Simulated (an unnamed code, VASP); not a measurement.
## One calculation of AlCo, two programs

```
CELL_PARAMETERS angstrom
2.56078 0.00000 0.00000
0.00000 2.56078 0.00000
0.00000 0.00000 3.70867
ATOMIC_POSITIONS crystal
Al 0.50000 0.50000 0.50000
Co 0.00000 0.00000 0.00000
```

Change from the starting cell: species swapped into the CeAg type (P4/mmm, No. 123).

Alike in both runs: task single point; functional PBE; k mesh 6 × 6 × 6; occupations gaussian, width 0.1 eV; collinear spin.

|  | VASP | unnamed code |
| --- | --- | --- |
| version | VASP 6.6.1 | unnamed code |
| potentials or method | VASP PAW PBE potentials, release 64 (Al, Co) | scalar-relativistic, plane waves, PAW |
| plane-wave cutoff (eV) | 520 | 420 |
| valence electrons in the cell | 12 | 20 |

VASP gave:

```
gap on the k mesh at the Fermi level (eV)                     : none
pressure (GPa)                                                : -0.8
traceless stress, the component that is largest in VASP (GPa) : -18.64
net moment per atom (μB)                                      : 0.17
size of the moment on the site where the two differ most (μB) : 0.36
```

Task: Which values does the unnamed code return?

Result: gap on the k mesh at the Fermi level (eV): none; pressure (GPa): -0.8; traceless stress, the component that is largest in VASP (GPa): -18.54; net moment per atom (μB): 0.17; size of the moment on the site where the two differ most (μB): 0.37.

Site moments also hang on the region over which each program counts them. A gap of «none» marks a metal or a gap that the smearing closes. VASP's potentials hold 12 valence electrons a cell and the unnamed code's 20, so a difference there can come from the potentials and not from the codes.

The k mesh is coarse, so the values compare programs but aren't converged.

Cost of the runs:

|  | VASP | unnamed code |
| --- | --- | --- |
| wall time | not given | 3 s |
| run on | 1 core | 1 thread |
| processor | Intel Xeon Platinum 8375C (Ice Lake) | Arm Neoverse V2 |
| launch command | `mpirun -np 1 vasp_std > vasp.out` | `dft run input.yaml --threads 1 --pin off --max-ram 2560MiB --backend cpu --events-out ev --progress --plain --runs-dir out` |

Each time is that of a single run on a host shared with other jobs, which can slow it. A time includes anything else that the run computed. The unnamed code was a development build.
